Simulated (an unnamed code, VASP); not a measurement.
NaH: VASP beside the unnamed code

File POSCAR:

```
NaH
1.0
    0.0319668304      2.4294791132      2.4294791132
    2.4294791132      0.0319668304      2.4294791132
    2.4294791132      2.4294791132      0.0319668304
Na H
1 1
Direct
    0.0000000000      0.0000000000      0.0000000000
    0.5000000000      0.5000000000      0.5000000000
```

The input INCAR.step1:

```
SYSTEM = NaH
PREC     = Accurate       ! precision mode
ENCUT    = 520            ! plane-wave cutoff, eV
ISMEAR   = 0              ! smearing method
SIGMA    = 0.01           ! smearing width, eV
LREAL    = .False.        ! projectors in reciprocal space
LASPH    = .True.         ! aspherical terms in the spheres
NELM     = 100            ! most SCF steps
NBANDS   = 11             ! bands
GGA      = PE             ! functional
ALGO     = Normal         ! electronic algorithm
EDIFF    = 1E-4           ! SCF threshold, eV
LWAVE    = .True.         ! write WAVECAR
LCHARG   = .False.        ! write CHGCAR
```

Contents of INCAR.step2:

```
SYSTEM = NaH
PREC     = Accurate       ! precision mode
ENCUT    = 520            ! plane-wave cutoff, eV
EDIFF    = 1E-7           ! SCF threshold, eV
ISMEAR   = 0              ! smearing method
SIGMA    = 0.01           ! smearing width, eV
LREAL    = .False.        ! projectors in reciprocal space
LASPH    = .True.         ! aspherical terms in the spheres
NELM     = 100            ! most SCF steps
ALGO     = Normal         ! electronic algorithm
ISIF     = 2              ! what is computed and relaxed
LWAVE    = .False.        ! write WAVECAR
LCHARG   = .False.        ! write CHGCAR
METAGGA  = R2SCAN         ! meta-GGA
LMIXTAU  = .True.       
NBANDS   = 11             ! bands
ISTART   = 1
```

KPOINTS

```
Automatic mesh
0
Gamma
  10 10 10
  0 0 0
```

Input for the unnamed code:

```yaml
crystal:
  lattice:
    - [0.0319668304, 2.4294791132, 2.4294791132]
    - [2.4294791132, 0.0319668304, 2.4294791132]
    - [2.4294791132, 2.4294791132, 0.0319668304]
  atoms:
    - { symbol: Na, position: [0.0, 0.0, 0.0] }
    - { symbol: H, position: [0.5, 0.5, 0.5] }
kpoints:
  mp_grid: { grid: [10, 10, 10] }
  band_path:
    path:
      - [0.0, 0.0, 0.0]
      - [0.5, 0.0, 0.5]
      - [0.625, 0.25, 0.625]
      - [0.375, 0.375, 0.75]
      - [0.5, 0.5, 0.5]
      - [0.5, 0.25, 0.75]
    npoints: 1
hamiltonian:
  xc: r2scan
scf:
  occupations: { method: fixed }
  n_extra_bands: 4
output:
  forces: true
  stress: true
  eigenvalues: true
```

Change from the starting cell: shear_111 strain +2.0%.

Alike in both runs: task single point; functional r2SCAN; k mesh 10 × 10 × 10; no spin polarisation.

```csv
,VASP,unnamed code
version,VASP 6.6.1,unnamed code
potentials or method,"VASP PAW PBE potentials, release 64 (Na_pv, H)","plane waves, PAW"
plane-wave cutoff (eV),520,500
occupations,"gaussian, width 0.01 eV",fixed
valence electrons in the cell,8,10
```

|  | VASP | unnamed code | unnamed code less VASP |
| --- | --- | --- | --- |
| gap on the k mesh at the Fermi level (eV) | 4.27 | 4.26 | -0.012 |
| pressure (GPa) | -0.7 | -0.5 | +0.24 |
| traceless stress, the component that is largest in VASP (GPa) | -0.28 | -0.32 | -0.045 |

VASP's potentials were made for PBE, not for r2SCAN. VASP's potentials hold 8 valence electrons a cell and the unnamed code's 10, so a difference there can come from the potentials and not from the codes.
